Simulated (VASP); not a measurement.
Input of a VASP 6.6.1 run:

File POSCAR:

```
CdSe
1.0
    4.2819943671      0.0000000000      0.0000000000
   -2.1409971835      3.7083159008      0.0000000000
    0.0000000000      0.0000000000      6.9797285415
Cd Se
2 2
Direct
    0.3333333333      0.6666666667      0.0044682707
    0.6666666667      0.3333333333      0.5044682707
    0.3333333333      0.6666666667      0.3805317293
    0.6666666667      0.3333333333      0.8805317293
```

The input INCAR.step1:

```
PREC = Accurate
ENCUT = 520
ISMEAR = 0
SIGMA = 0.05
LREAL = F
LASPH = T
NELM = 60
NBANDS = 26
GGA = PE
ALGO = Normal
EDIFF = 1E-4
LWAVE = T
LCHARG = F
```

INCAR.step2

```
PREC = Accurate
ENCUT = 520
EDIFF = 1E-6
ISMEAR = 0
SIGMA = 0.05
LREAL = F
LASPH = T
NELM = 60
ALGO = Normal
ISIF = 2
LWAVE = F
LCHARG = F
METAGGA = R2SCAN
LMIXTAU = T
NBANDS = 26
ISTART = 1
```

File KPOINTS:

```
Automatic mesh
0
Gamma
  10 10 6
```

Potentials or basis: VASP PAW PBE potentials, release 64 (Cd, Se).

Command:

```bash
$ cat potpaw_PBE.64/Cd/POTCAR potpaw_PBE.64/Se/POTCAR > POTCAR
$ cp INCAR.step1 INCAR
$ mpirun -np 1 vasp_std > vasp.out
$ cp INCAR.step2 INCAR
$ mpirun -np 1 vasp_std > vasp.out
```

Q: What does it give for the pressure?

A: 2.6 GPa.

Q: What does it give for the band gap on the k mesh?

A: 1.19 eV.

Forces on the atoms (eV/Å):
```
Cd   0.000  0.000  0.007
Cd   0.000  0.000  0.007
Se   0.000  0.000 -0.007
Se   0.000  0.000 -0.007
```

Caveat: the PAW data sets were made with another functional, which shifts forces and pressure a little. r2SCAN opens gaps a little over a GGA but as a rule still falls short of measured ones.

The r2SCAN single point behind this (4 atoms in its input) needed 7.5 min of wall time on one MPI rank of Intel Xeon 6975P-C (Granite Rapids). The host was shared, so the time is rough.
